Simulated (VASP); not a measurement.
Here is a VASP 6.6.1 calculation.

File POSCAR:

```
Cs2TlVSe6
1.0
    0.0000000000      5.2188330000      5.2188330000
    5.2188330000      0.0000000000      5.2188330000
    5.2188330000      5.2188330000      0.0000000000
V Se Cs Tl
1 6 2 1
Direct
    0.0000000000      0.0000000000      0.0000000000
    0.7674013072      0.2325986928      0.2325986928
    0.2325986928      0.7674013072      0.2325986928
    0.2325986928      0.7674013072      0.7674013072
    0.7674013072      0.2325986928      0.7674013072
    0.2325986928      0.2325986928      0.7674013072
    0.7674013072      0.7674013072      0.2325986928
    0.2500000000      0.2500000000      0.2500000000
    0.7500000000      0.7500000000      0.7500000000
    0.5000000000      0.5000000000      0.5000000000
```

File INCAR.step1:

```
SYSTEM = Cs2TlVSe6
  PREC = Accurate
  ENCUT = 520
  ISMEAR = -1
  SIGMA = 0.1
  LREAL = .False.
  LASPH = .True.
  NELM = 100
  NBANDS = 51
  GGA = PE
  ALGO = Normal
  EDIFF = 1E-4
  LWAVE = .True.
  LCHARG = .False.
```

The input INCAR.step2:

```
SYSTEM = Cs2TlVSe6
  PREC = Accurate
  ENCUT = 520
  EDIFF = 1E-6
  ISMEAR = -1
  SIGMA = 0.1
  LREAL = .False.
  LASPH = .True.
  NELM = 100
  ALGO = Normal
  ISIF = 2
  LWAVE = .False.
  LCHARG = .False.
  METAGGA = R2SCAN
  LMIXTAU = .True.
  NBANDS = 51
  ISTART = 1
```

The input KPOINTS:

```
Automatic mesh
0
Gamma
  6 6 6
  0 0 0
```

Potentials or basis: VASP PAW PBE potentials, release 64 (V_sv, Se, Cs_sv, Tl_d).

The run is started by

```sh
$ cat potpaw_PBE.64/V_sv/POTCAR potpaw_PBE.64/Se/POTCAR potpaw_PBE.64/Cs_sv/POTCAR potpaw_PBE.64/Tl_d/POTCAR > POTCAR
$ cp INCAR.step1 INCAR
$ mpirun -np 1 vasp_std > vasp.out
$ cp INCAR.step2 INCAR
$ mpirun -np 1 vasp_std > vasp.out
```

(1) What does it give for the band gap on the k mesh?

(2) Predict the pressure.

## Answers

(1) zero (bands 40 and 41 overlap by 1.05 eV).

(2) 2.6 GPa.

Caveat: the PAW data sets were made with another functional, which shifts forces and pressure a little; spin-orbit coupling is left out, which moves the levels of the heavy elements; the run has no spin polarisation.

Run time: the r2SCAN single point behind this (10 atoms in its input) took 11 min of wall time on one MPI rank of AMD EPYC 9R45 (Zen 5). The host was shared with other jobs, which can slow a run.
